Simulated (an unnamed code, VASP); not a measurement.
**One calculation of MoS2, two programs**

```
Mo S
1.0
     3.17302    0.00000    0.00000
    -1.58651    2.74792    0.00000
     0.00000    0.00000   12.43590
Mo S
2 4
Direct
  0.33333 0.66667 0.25000
  0.66667 0.33333 0.75000
  0.66667 0.33333 0.37510
  0.66667 0.33333 0.12490
  0.33333 0.66667 0.87510
  0.33333 0.66667 0.62490
```

Alike in both runs: task single point; functional PBE0; k mesh 6 × 6 × 2; no spin polarisation.

|  | VASP | unnamed code |
| --- | --- | --- |
| version | VASP 6.6.1 | unnamed code |
| potentials or method | VASP PAW PBE potentials, release 64 (Mo_sv, S) | plane waves, PAW |
| plane-wave cutoff (eV) | 520 | 420 |
| occupations | gaussian, width 0.01 eV | fixed |
| valence electrons in the cell | 52 | 52 |

VASP gave:

- gap on the k mesh at the Fermi level (eV): 2.18
- pressure (GPa): -2.7
- traceless stress, the component that is largest in VASP (GPa): 0.86
- rms of the force components (eV/Å): 0.198

Problem. Estimate the unnamed code's values.

Solution. gap on the k mesh at the Fermi level (eV): 2.13; pressure (GPa): -2.4; traceless stress, the component that is largest in VASP (GPa): 0.95; rms of the force components (eV/Å): 0.187.

Atom by atom the forces differ by 0.011 eV/Å (rms over components). The unnamed code's warnings: stress exchange threshold loose, stress scf threshold loose.

How long it took:

|  | VASP | unnamed code |
| --- | --- | --- |
| wall time | not given | 84 s |
| run on | 4 cores (one MPI rank each) | 2 threads |
| processor | Intel Xeon Platinum 8559C (Emerald Rapids) | AMD EPYC 7R13 (Zen 3) |
| GPUs | none | 1 NVIDIA H100 GPU |
| launch command | `mpirun -np 4 vasp_std > vasp.out` | not recorded |

Each run was timed once on a shared host, so it is rough. A time includes anything else that the run computed. The unnamed code was a development build. These times show the scale of the cost.
